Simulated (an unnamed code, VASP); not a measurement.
Two plane-wave programs on TaGaMo3

The input INCAR:

```
ALGO     = Fast           # electronic algorithm
EDIFF    = 1E-7           # SCF threshold, eV
EDIFFG   = -0.04          # ionic threshold
ENCUT    = 600            # plane-wave cutoff, eV
GGA      = PE             # functional
IBRION   = 2              # ionic algorithm
ISIF     = 3              # what is computed and relaxed
ISMEAR   = 0              # smearing method
LASPH    = T              # aspherical terms in the spheres
LCHARG   = F              # write CHGCAR
LREAL    = F              # projectors in reciprocal space
LWAVE    = F              # write WAVECAR
NELM     = 60             # most SCF steps
NSW      = 90             # ionic steps
PREC     = Accurate       # precision mode
SIGMA    = 0.1            # smearing width, eV
```

Contents of KPOINTS:

```
k-points
0
Gamma
  6 6 2
```

The input POSCAR:

```
TaGaMo3
1.0
    4.9982721653      0.0000000000      0.0000000000
   -2.4991360827      4.3286306702      0.0000000000
    0.0000000000      0.0000000000      8.4883559682
Ta Ga Mo
2 2 6
Direct
    0.0000000000      0.0000000000      0.2500000000
    0.0000000000      0.0000000000      0.7500000000
    0.3333333333      0.6666666667      0.2500000000
    0.6666666667      0.3333333333      0.7500000000
    0.5000000000      0.0000000000      0.0000000000
    0.0000000000      0.5000000000      0.0000000000
    0.5000000000      0.5000000000      0.0000000000
    0.5000000000      0.0000000000      0.5000000000
    0.0000000000      0.5000000000      0.5000000000
    0.5000000000      0.5000000000      0.5000000000
```

Input for the unnamed code:

```yaml
crystal:
  lattice:
    - [4.9982721653, 0.0, 0.0]
    - [-2.4991360827, 4.3286306702, 0.0]
    - [0.0, 0.0, 8.4883559682]
  atoms:
    - { symbol: Ta, position: [0.0, 0.0, 0.25] }
    - { symbol: Ta, position: [0.0, 0.0, 0.75] }
    - { symbol: Ga, position: [0.3333333333, 0.6666666667, 0.25] }
    - { symbol: Ga, position: [0.6666666667, 0.3333333333, 0.75] }
    - { symbol: Mo, position: [0.5, 0.0, 0.0] }
    - { symbol: Mo, position: [0.0, 0.5, 0.0] }
    - { symbol: Mo, position: [0.5, 0.5, 0.0] }
    - { symbol: Mo, position: [0.5, 0.0, 0.5] }
    - { symbol: Mo, position: [0.0, 0.5, 0.5] }
    - { symbol: Mo, position: [0.5, 0.5, 0.5] }
basis:
  ecutwfc: 420
kpoints:
  mp_grid: { grid: [6, 6, 2] }
hamiltonian:
  xc: pbe
scf:
  occupations: { method: gaussian, width: 0.1 }
  lower_state_search: "off"
output:
  forces: true
  stress: true
  eigenvalues: true
relax:
  adjacent_minimum: "off"
  f_tol: 0.04
  max_steps: 70
  cell: { stress_tol: 0.4 }
```

Alike in both runs: task relaxation of cell and atoms; functional PBE; k mesh 6 × 6 × 2; occupations gaussian, width 0.1 eV; no spin polarisation.

|  | VASP | unnamed code |
| --- | --- | --- |
| version | VASP 6.6.1 | unnamed code |
| potentials or method | VASP PAW PBE potentials, release 64 (Ta_pv, Ga_d, Mo_sv) | scalar-relativistic, plane waves, PAW |
| plane-wave cutoff (eV) | 600 | 420 |
| valence electrons in the cell | 132 | 136 |

VASP gave:

```
gap on the k mesh at the Fermi level, each at its own relaxed structure (eV)  : none
relaxed volume (Å³/atom)                                                      : 18.62
relaxed length of the cell vector where the two differ most in proportion (Å) : 8.411
```

Which values does the unnamed code return?

gap on the k mesh at the Fermi level, each at its own relaxed structure (eV): none; relaxed volume (Å³/atom): 18.57; relaxed length of the cell vector where the two differ most in proportion (Å): 8.398.

A gap of «none» marks a metal or a gap that the smearing closes. VASP's potentials hold 132 valence electrons a cell and the unnamed code's 136, so a difference there can come from the potentials and not from the codes.

The k mesh is coarse, so the values compare programs but aren't converged. Neither program's run includes spin-orbit coupling.

Run times:

|  | unnamed code | VASP |
| --- | --- | --- |
| wall time | 50 s | not given |
| run on | 1 thread | 1 core |
| processor | Intel Xeon Platinum 8259CL (Skylake/Cascade Lake) | Intel Xeon 6975P-C (Granite Rapids) |
| launch command | `dft run input.yaml --threads 1 --pin off --max-ram 2560MiB --backend cpu --events-out ev --progress --plain --runs-dir out` | `mpirun -np 1 vasp_std > vasp.out` |

Each time is that of a single run on a shared host, so it is rough. The unnamed code's time covers its whole relaxation, of 4 steps. The unnamed code was a development build. These times show the scale of the cost.
